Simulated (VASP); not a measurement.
Set up this calculation in VASP 6.6.1, as the native input.

- Task: electric field gradients
- Functional: r2SCAN
- Potentials or basis: VASP PAW PBE potentials, release 64 (V_sv, O)
- Cutoff: 520 eV
- k mesh: 6 × 2 × 5
- Occupations: fermi-dirac, width 0.02 eV
- Spin: no spin polarisation
- Dipole correction: no
- Further INCAR settings: ALGO = Normal; EDIFF = 1e-08; NBANDS = 69

Crystal: V2O5.

```
CELL_PARAMETERS angstrom
3.54500 0.00000 0.00000
0.00000 11.49800 0.00000
0.00000 0.00000 4.34500
ATOMIC_POSITIONS crystal
V 0.00000 0.14846 0.88447
V 0.00000 0.85154 0.88447
V 0.50000 0.64846 0.11553
V 0.50000 0.35154 0.11553
O 0.00000 0.31913 0.00533
O 0.00000 0.68087 0.00533
O 0.50000 0.81913 0.99467
O 0.50000 0.18087 0.99467
O 0.00000 0.00000 0.99585
O 0.50000 0.50000 0.00415
O 0.00000 0.14503 0.51984
O 0.00000 0.85497 0.51984
O 0.50000 0.64503 0.48016
O 0.50000 0.35497 0.48016
```

These files were run (other wordings do the same):

POSCAR

```
V2O5
1.0
    3.5450000000      0.0000000000      0.0000000000
    0.0000000000     11.4980000000      0.0000000000
    0.0000000000      0.0000000000      4.3450000000
V O
4 10
Direct
    0.0000000000      0.1484624874      0.8844720250
    0.0000000000      0.8515375126      0.8844720250
    0.5000000000      0.6484624874      0.1155279750
    0.5000000000      0.3515375126      0.1155279750
    0.0000000000      0.3191332682      0.0053349900
    0.0000000000      0.6808667318      0.0053349900
    0.5000000000      0.8191332682      0.9946650100
    0.5000000000      0.1808667318      0.9946650100
    0.0000000000      0.0000000000      0.9958495982
    0.5000000000      0.5000000000      0.0041504018
    0.0000000000      0.1450294804      0.5198353543
    0.0000000000      0.8549705196      0.5198353543
    0.5000000000      0.6450294804      0.4801646457
    0.5000000000      0.3549705196      0.4801646457
```

INCAR.step1

```
SYSTEM = V2O5
  PREC = Accurate
  ENCUT = 520
  ISMEAR = -1
  SIGMA = 0.02
  LREAL = .FALSE.
  LASPH = .TRUE.
  NELM = 80
  NBANDS = 69
  GGA = PE
  ALGO = Normal
  EDIFF = 1E-4
  LWAVE = .TRUE.
  LCHARG = .FALSE.
```

INCAR.step2

```
SYSTEM = V2O5
  PREC = Accurate
  ENCUT = 520
  EDIFF = 1E-8
  ISMEAR = -1
  SIGMA = 0.02
  LREAL = .FALSE.
  LASPH = .TRUE.
  NELM = 80
  ALGO = Normal
  ISIF = 2
  LWAVE = .FALSE.
  LCHARG = .FALSE.
  METAGGA = R2SCAN
  LMIXTAU = .TRUE.
  LEFG = .TRUE.
  NBANDS = 69
  ISTART = 1
```

KPOINTS

```
regular mesh
0
G
  6 2 5
  0 0 0
```

Potentials or basis: VASP PAW PBE potentials, release 64 (V_sv, O).

Launch:

```sh
$ cat potpaw_PBE.64/V_sv/POTCAR potpaw_PBE.64/O/POTCAR > POTCAR
$ cp INCAR.step1 INCAR
$ mpirun -np 1 vasp_std > vasp.out
$ cp INCAR.step2 INCAR
$ mpirun -np 1 vasp_std > vasp.out
```

Results of the run:

| Quantity | Value |
| --- | --- |
| Pressure | 0.3 GPa |
| Largest force | 0.347 eV/Å |
| Band gap on the k mesh | 2.19 eV (least direct gap 2.40 eV) |
| Largest electric field gradient by atom | V +7.1; O -50.1, -59.7, -11.2 (each value once) V/Å² |

Caveat: without QUAD_EFG the Cq values of the log hold for a quadrupole moment of 1 mb, not for the nuclei; the PAW data sets were made with another functional, which shifts forces and pressure a little.

Run time: 15 min on 1 thread of AMD EPYC 9R45 (Zen 5), on a shared host, peak memory 0.39 GiB.
